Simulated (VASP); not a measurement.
Wanted: the native input for a VASP 6.6.1 run.

```
Task                   : single point
Functional             : PBE
Dispersion             : D3(BJ)
Potentials or basis    : VASP PAW PBE potentials, release 64 (W_sv, S, Cl)
Cutoff                 : 400 eV
k mesh                 : 9 × 9 × 1
Occupations            : gaussian, width 0.1 eV
Spin                   : collinear spin
Starting moments       : [0.0, 0.0, 0.0, 1.0] μB
Dipole correction      : yes
Further INCAR settings : ALGO = Normal; EDIFF = 1e-06; NBANDS = 28; NELMDL = -8
```

The structure of WS2Cl lies in POSCAR:

```
WS2Cl
1.0
    3.1686761383      0.0000000000      0.0000000000
   -1.5843380691      2.7441540321      0.0000000000
    0.0000000000      0.0000000000     18.6857339950
W S Cl
1 2 1
Direct
    0.0000000000      0.0000000000      0.2993121383
    0.3333333333      0.6666666667      0.3845572241
    0.6666666667      0.3333333333      0.2140670525
    0.5000000000      1.3333333333      0.5123888623
```

These files were run (other wordings do the same):

INCAR

```
ALGO = Normal
DIPOL = 0.5 0.5 0.353
EDIFF = 1E-6
ENCUT = 400
GGA = PE
GGA_COMPAT = F
IDIPOL = 3
ISIF = 2
ISMEAR = 0
ISPIN = 2
IVDW = 12
LASPH = T
LCHARG = F
LDIPOL = T
LMAXMIX = 4
LORBIT = 11
LREAL = F
LWAVE = F
MAGMOM = 0 0 0 1
NBANDS = 28
NELM = 200
NELMDL = -8
PREC = Accurate
SIGMA = 0.1
```

KPOINTS

```
k-points
0
Gamma
  9 9 1
```

Potentials or basis: VASP PAW PBE potentials, release 64 (W_sv, S, Cl).

The run is started by

```sh
$ cat potpaw_PBE.64/W_sv/POTCAR potpaw_PBE.64/S/POTCAR potpaw_PBE.64/Cl/POTCAR > POTCAR
$ mpirun -np 1 vasp_std > vasp.out
```

It gave:

```
Largest force                                         : 0.212 eV/Å
Net moment                                            : 0.00 μB per cell
Valence electrons inside the program's atomic spheres : W 11.99; S 3.65, 3.70; Cl 4.95
Dispersion energy per atom                            : -0.310 eV
```

Run time: 12 min on 1 thread of Intel(R) Xeon(R) Platinum 8559C (Emerald Rapids), on a shared host, peak memory 0.47 GiB.
